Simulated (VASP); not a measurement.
The system is Ni.

```
CELL_PARAMETERS angstrom
0.00000 2.45346 2.45346
2.45346 0.00000 2.45346
2.45346 2.45346 0.00000
ATOMIC_POSITIONS crystal
Ni 0.12500 0.12500 0.12500
Ni 0.87500 0.87500 0.87500
```

* Program: VASP 6.6.1
* Task: relaxation of cell and atoms
* Functional: r2SCAN
* Potentials or basis: VASP PAW PBE potentials, release 64 (Ni)
* Cutoff: 600 eV
* k mesh: 11 × 11 × 11
* Occupations: fermi-dirac, width 0.1 eV
* Spin: no spin polarisation

At the start: pressure 7.8 GPa; volume 14.77 Å³/atom.

Q: Where does the relaxation end?

A: Over 3 steps the energy falls by 22.4 meV/atom and the volume is 15.75 Å³/atom (+6.7 %); space group Fd-3m (No. 227, to 0.05 Å).

The path:
```
step  energy change (eV)  largest force (eV/Å)  pressure (GPa)  volume (Å³)
   1              0.0000                0.0000            7.81        29.54
   2             -0.0308                0.0000           -3.56        32.72
   3             -0.0448                0.0000           -0.02        31.50
```

Final structure:
```cif
data_structure
_symmetry_space_group_name_H-M 'P 1'
_symmetry_Int_Tables_number 1
_cell_length_a 3.5450
_cell_length_b 3.5450
_cell_length_c 3.5450
_cell_angle_alpha 60.000
_cell_angle_beta 60.000
_cell_angle_gamma 60.000
_cell_volume 31.50
loop_
_atom_site_label
_atom_site_type_symbol
_atom_site_fract_x
_atom_site_fract_y
_atom_site_fract_z
_atom_site_occupancy
Ni1 Ni 0.12500 0.12500 0.12500 1
Ni2 Ni 0.87500 0.87500 0.87500 1
```

Caveat: the PAW data sets were made with another functional, which shifts forces and pressure a little; the run has no spin polarisation.

The r2SCAN cell relaxation behind this (2 atoms in its input) needed 3.4 min on one MPI rank of Intel Xeon Platinum 8488C (Sapphire Rapids). Launch command: `mpirun -np 1 vasp_std > vasp.out`. The host was shared, so the time is rough.
